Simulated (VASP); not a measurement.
Write the native input for VASP 6.6.1 that does the following.

- Task: relaxation of cell and atoms
- Functional: LDA
- Potentials or basis: VASP PAW LDA potentials, release 64 (Pb_d, Te)
- Cutoff: 500 eV
- k mesh: 8 × 8 × 8
- Occupations: gaussian, width 0.02 eV
- Spin: no spin polarisation
- Dipole correction: no
- Further INCAR settings: ALGO = Normal; EDIFF = 1e-07; IBRION = 2; EDIFFG = -0.002; NSW = 100; ISIF = 3

The structure of TePb lies in POSCAR:

```
TePb
1.0
    0.0000000000      3.2200000000      3.2200000000
    3.2200000000      0.0000000000      3.2200000000
    3.2200000000      3.2200000000      0.0000000000
Pb Te
1 1
Direct
    0.0000000000      0.0000000000      0.0000000000
    0.5000000000      0.5000000000      0.5000000000
```

One way to write it, as run:

INCAR

```
ALGO = Normal
EDIFF = 1E-7
EDIFFG = -0.002
ENCUT = 500
GGA_COMPAT = F
IBRION = 2
ISIF = 3
ISMEAR = 0
LASPH = T
LCHARG = F
LREAL = F
LWAVE = F
NELM = 120
NELMIN = 4
NSW = 100
PREC = Accurate
SIGMA = 0.02
```

KPOINTS

```
k-points
0
Gamma
  8 8 8
```

Potentials or basis: VASP PAW LDA potentials, release 64 (Pb_d, Te).

Command:

```console
$ cat potpaw_LDA.64/Pb_d/POTCAR potpaw_LDA.64/Te/POTCAR > POTCAR
$ mpirun -np 1 vasp_std > vasp.out
```

Results of the run:

* Relaxed volume: 32.53 Å³/atom
* Relaxed cell: a = 4.514 Å, b = 4.514 Å, c = 4.514 Å, α = 60.00°, β = 60.00°, γ = 60.00°
* Space group after relaxing (to 0.1 Å): Fm-3m (No. 225)
* Energy gained by relaxing: 3.3 meV/atom
* Ionic steps: 3
* Pressure after relaxing: 0.0 GPa
* Band gap on the k mesh: 0.56 eV

Caveat: spin-orbit coupling is left out, which moves the levels of the heavy elements.

It took 56 s on 1 thread of Intel Xeon 8481C, with other jobs on the host, peak memory 0.19 GiB.
